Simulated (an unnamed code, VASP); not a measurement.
# Two plane-wave programs on VN

```
V N
1.0
     0.00000    2.02141    2.02141
     2.02141    0.00000    2.02141
     2.02141    2.02141    0.00000
V N
1 1
Direct
  0.00000 0.00000 0.00000
  0.50000 0.50000 0.50000
```

Alike in both runs: functional LDA; k mesh 8 × 8 × 8; occupations gaussian, width 0.1 eV; no spin polarisation.

The unnamed code relaxed the structure, and its values are those at the end. VASP's run is a single point on that final structure, the one shown.

|  | VASP | unnamed code |
| --- | --- | --- |
| version | VASP 6.6.1 | unnamed code |
| potentials or method | VASP PAW LDA potentials, release 64 (V_sv, N), cutoff 600 eV | scalar-relativistic, plane waves, PAW |
| valence electrons in the cell | 18 | 18 |

|  | VASP | unnamed code | unnamed code less VASP |
| --- | --- | --- | --- |
| gap on the k mesh at the Fermi level (eV) | none | none | - |
| pressure (GPa) | 1.1 | 0.0 | -1.10 |

LDA's correlation is that of Perdew and Zunger in VASP and of Perdew and Wang (1992) in the unnamed code. A gap of «none» marks a metal or a gap that the smearing closes.

Run times:

- unnamed code: 0.69 s of wall time on 4 threads of an Intel Xeon 6975P-C (Granite Rapids), started by `dft run input.yaml --threads 4 --pin off --max-ram 11264MiB --backend cpu --events-out ev --progress --plain --runs-dir out`.

Each time is that of a single run on a host shared with other jobs, which can slow it. The unnamed code's time covers its whole relaxation, of 4 steps. The unnamed code was a development build.
